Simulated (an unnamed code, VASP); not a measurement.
# CdPd: VASP beside the unnamed code

```xyz
2
Lattice="3.0276 0.0000 0.0000 0.0000 3.0276 0.0000 0.0000 0.0000 3.6310" Properties=species:S:1:pos:R:3 pbc="T T T"
Cd   -0.2725   -0.2725   -0.3268
Pd    1.7863    1.7863    2.1423
```

Change from the starting cell: shortest bond scaled by 0.64, LAPW.

Alike in both runs: task single point; functional PBEsol; k mesh 10 × 10 × 8; occupations fermi-dirac, width 0.05 eV; no spin polarisation.

```csv
,VASP,unnamed code
version,VASP 6.6.1,unnamed code
potentials or method,"VASP PAW PBE potentials, release 64 (Cd, Pd), cutoff 520 eV","all-electron LAPW, scalar-relativistic"
```

|  | VASP | unnamed code | unnamed code less VASP |
| --- | --- | --- | --- |
| pressure (GPa) | 103.3 | 116.0 | +12.72 |
| traceless stress, the component that is largest in VASP (GPa) | 95.83 | 110.46 | +14.631 |
| rms of the force components (eV/Å) | 19.429 | 22.201 | +2.7718 |

VASP's potentials were made for PBE, not for PBEsol. Atom by atom the forces differ by 2.775 eV/Å (rms over components). The pressures are high and differ by over a tenth, so treat them with care. The unnamed code ran all-electron here, and VASP with PAW potentials.

Noted on VASP's run: the cell as given lies far from equilibrium.

How long it took:

- unnamed code: 9.9 min of wall time on 1 thread of an Arm Neoverse V1, started by `dft run input.yaml --threads 1 --pin off --max-ram 2048MiB --backend cpu --events-out ev --progress --plain --runs-dir out`.

Each time is that of a single run on a host shared with other jobs, which can slow it. A time includes anything else that the run computed. The unnamed code was a development build. These times show the scale of the cost.
